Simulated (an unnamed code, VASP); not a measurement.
**SiO2 in VASP and in the unnamed code**

The input INCAR:

```
SYSTEM = SiO2
PREC = Accurate
ENCUT = 520
EDIFF = 1E-6
ISMEAR = 0
SIGMA = 0.05
LREAL = .FALSE.
LASPH = .TRUE.
NELM = 60
ALGO = Normal
ISIF = 2
LWAVE = .FALSE.
LCHARG = .TRUE.
GGA = PE
LELF = .TRUE.
LVHAR = .TRUE.
NBANDS = 25
```

The input KPOINTS:

```
regular mesh
0
G
  6 6 10
  0 0 0
```

File POSCAR:

```
SiO2
1.0
    4.3219757770      0.0000000000      0.0000000000
    0.0000000000      4.3219757770      0.0000000000
    0.0000000000      0.0000000000      2.5836771195
Si O
2 4
Direct
    0.5000000000      0.5000000000      0.5000000000
    0.0000000000      0.0000000000      0.0000000000
    0.6930127928      0.6930127928      0.0000000000
    0.1930127928      0.8069872072      0.5000000000
    0.3069872072      0.3069872072      0.0000000000
    0.8069872072      0.1930127928      0.5000000000
```

Input for the unnamed code:

```yaml
crystal:
  lattice:
    - [4.321975777, 0.0, 0.0]
    - [0.0, 4.321975777, 0.0]
    - [0.0, 0.0, 2.5836771195]
  atoms:
    - { symbol: Si, position: [0.5, 0.5, 0.5] }
    - { symbol: Si, position: [0.0, 0.0, 0.0] }
    - { symbol: O, position: [0.6930127928, 0.6930127928, 0.0] }
    - { symbol: O, position: [0.1930127928, 0.8069872072, 0.5] }
    - { symbol: O, position: [0.3069872072, 0.3069872072, 0.0] }
    - { symbol: O, position: [0.8069872072, 0.1930127928, 0.5] }
basis:
  ecutwfc: 520.0
kpoints:
  mp_grid: { grid: [6, 6, 10] }
hamiltonian:
  xc: pbe
  pseudopotentials: { kind: paw, paw: { folder: soft_1 } }
scf:
  occupations: { method: gaussian, width: 0.05 }
output:
  forces: true
  stress: true
  eigenvalues: true
```

Alike in both runs: task single point; functional PBE; k mesh 6 × 6 × 10; occupations gaussian, width 0.05 eV; no spin polarisation.

|  | VASP | unnamed code |
| --- | --- | --- |
| version | VASP 6.6.1 | unnamed code |
| potentials or method | VASP PAW PBE potentials, release 64 (Si, O) | scalar-relativistic, plane waves, PAW |
| plane-wave cutoff (eV) | 520 | 520 |
| valence electrons in the cell | 32 | 32 |

```tsv
	VASP	unnamed code	unnamed code less VASP
gap on the k mesh at the Fermi level (eV)	5.22	5.25	+0.024
least direct gap on the mesh (eV)	5.22	5.25	+0.024
pressure (GPa)	4.1	3.8	-0.30
traceless stress, the component that is largest in VASP (GPa)	19.82	19.16	-0.656
rms of the force components (eV/Å)	0.194	0.211	+0.0170
```

Atom by atom the forces differ by 0.017 eV/Å (rms over components). With one functional, cell and mesh, what is left measures potentials, basis and numerics.

Run times:

|  | VASP | unnamed code |
| --- | --- | --- |
| wall time | not given | 4.8 s |
| run on | 1 core | 2 threads |
| processor | AMD EPYC 9R45 (Zen 5) | Arm Neoverse N1 |
| launch command | `mpirun -np 1 vasp_std > vasp.out` | `dft run input.yaml --threads 2 --pin off --max-ram 4096MiB --backend cpu --events-out ev --progress --plain --runs-dir out` |

Each time is that of a single run on a shared host, so it is rough. A run may also have computed things that aren't shown. The unnamed code was a development build. These times show the scale of the cost.
